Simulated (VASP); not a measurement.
Set up this calculation in VASP 6.6.1, as the native input.

- Task: single point
- Functional: LDA
- Potentials or basis: VASP PAW LDA potentials, release 64 (Li_sv)
- Cutoff: 750 eV
- k mesh: 12 × 12 × 8
- Occupations: fermi-dirac, width 0.1 eV
- Spin: no spin polarisation
- Dipole correction: no
- Further INCAR settings: ALGO = Normal; EDIFF = 1e-06; NBANDS = 14

The structure of Li lies in POSCAR:

```
Li
1.0
    2.3835510493      0.0000000000      0.0000000000
   -1.1917755247      2.0642157599      0.0000000000
    0.0000000000      0.0000000000      6.4523126345
Li
4
Direct
    0.0000000000      0.0000000000      0.0000000000
    0.0000000000      0.0000000000      0.5000000000
    0.3333333333      0.6666666667      0.2500000000
    0.6666666667      0.3333333333      0.7500000000
```

This isn't the form of Li at room conditions, which is bcc.

These files were run (other wordings do the same):

INCAR

```
SYSTEM = Li
PREC = Accurate
ENCUT = 750
EDIFF = 1E-6
ISMEAR = -1
SIGMA = 0.1
LREAL = .False.
LASPH = .True.
NELM = 120
ALGO = Normal
ISIF = 2
LWAVE = .False.
LCHARG = .False.
NBANDS = 14
GGA_COMPAT = .False.
```

KPOINTS

```
Automatic mesh
0
Gamma
  12 12 8
  0 0 0
```

Potentials or basis: VASP PAW LDA potentials, release 64 (Li_sv).

Command:

```console
$ cat potpaw_LDA.64/Li_sv/POTCAR > POTCAR
$ mpirun -np 1 vasp_std > vasp.out
```

Results of the run:

- Pressure: 54.4 GPa
- Band gap on the k mesh: zero (bands 6 and 7 overlap by 3.46 eV)

Caveat: the cell stands under pressure.

Wall time 50 s on 1 thread of Intel Xeon 8481C, with other jobs on the host, peak memory 0.17 GiB.
